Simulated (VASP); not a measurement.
Crystal: RbGeF3.

```
Rb Ge F
1.0
     4.42436    0.00000    0.00000
     0.00000    4.42436    0.00000
     0.00000    0.00000    4.44648
Rb Ge F
1 1 3
Direct
  0.00000 0.00000 0.00000
  0.50000 0.50000 0.50000
  0.50000 0.50000 0.00000
  0.50000 0.00000 0.50000
  0.00000 0.50000 0.50000
```

This cell differs from its parent crystal: uniaxial z strain +0.5%.

Base run:

| Quantity | Value |
| --- | --- |
| Program | VASP 6.6.1 |
| Functional | PBE |
| Potentials or basis | VASP PAW PBE potentials, release 64 (Rb_sv, Ge_d, F) |
| Cutoff | 520 eV |
| k mesh | 6 × 6 × 6 |
| Occupations | fermi-dirac, width 0.02 eV |
| Spin | no spin polarisation |

Its results: band gap on the k mesh 1.80 eV; pressure 2.1 GPa.

Problem. The run is repeated on the same cell with these changes: functional from PBE to r2SCAN; occupations from fermi-dirac, width 0.02 eV to gaussian, width 0.01 eV. What comes out?

Solution. Band gap on the k mesh 2.05 eV; pressure -0.4 GPa.

Caveats: the PAW data sets were made with another functional, which shifts forces and pressure a little (at least some runs).

A k mesh can miss the band edges.

Wall times with 5 atoms in the input: PBE single point, 38 s; r2SCAN single point, 2.7 min. They ran on one MPI rank of Intel Xeon 6975P-C (Granite Rapids). Launch command: `mpirun -np 1 vasp_std > vasp.out`. Each time covers all that its run computed. The hosts were shared, so the times are rough.
